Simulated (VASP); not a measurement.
Rb2ZrH4, 7 atoms in the cell. The structure is trigonal, space group R-3m (No. 166). The conventional cell has a = 6.470 Å, b = 6.470 Å, c = 12.300 Å, α = 90.00°, β = 90.00°, γ = 120.00°. Within 3.0 Å of Rb (site symmetry 3m) lie 4 H at 2.21 to 2.91 Å. Zr (site symmetry -3m) has 6 H at 2.77 Å and 8 Rb at 3.24 to 3.83 Å within 3.9 Å. H (site symmetry 2/m) has 2 Rb at 2.21 Å and 2 Zr at 2.77 Å within 2.9 Å. H (site symmetry -3m) has 8 Rb at 2.91 to 3.92 Å and 6 H at 3.24 Å within 4.0 Å. The cell was generated, and may not be a known phase.

```yaml
Program: VASP 6.6.1
Task: relaxation of cell and atoms
Functional: PBE
Potentials_or_basis: VASP PAW PBE potentials, release 64 (Rb_sv, Zr_sv, H)
Cutoff: 500 eV
k_mesh: 3 × 3 × 3
Occupations: gaussian, width 0.15 eV
Spin: no spin polarisation
Dipole_correction: no
Further_INCAR_settings: ALGO = Normal; EDIFF = 1e-07; IBRION = 2; EDIFFG = -0.08; NSW = 36; ISIF = 3
```

Potentials or basis: VASP PAW PBE potentials, release 64 (Rb_sv, Zr_sv, H).

Command:

```bash
$ cat potpaw_PBE.64/Rb_sv/POTCAR potpaw_PBE.64/Zr_sv/POTCAR potpaw_PBE.64/H/POTCAR > POTCAR
$ mpirun -np 1 vasp_std > vasp.out
```

Hardware: 1 thread of Intel(R) Xeon(R) Processor (Emerald Rapids), with other jobs on the host.

Question: Estimate the wall time of this run.

Answer: It took 5.5 min on 1 thread of Intel(R) Xeon(R) Processor (Emerald Rapids), on a shared host, peak memory 0.25 GiB. Counts: scf iterations 131, k points 6, ion steps 11.
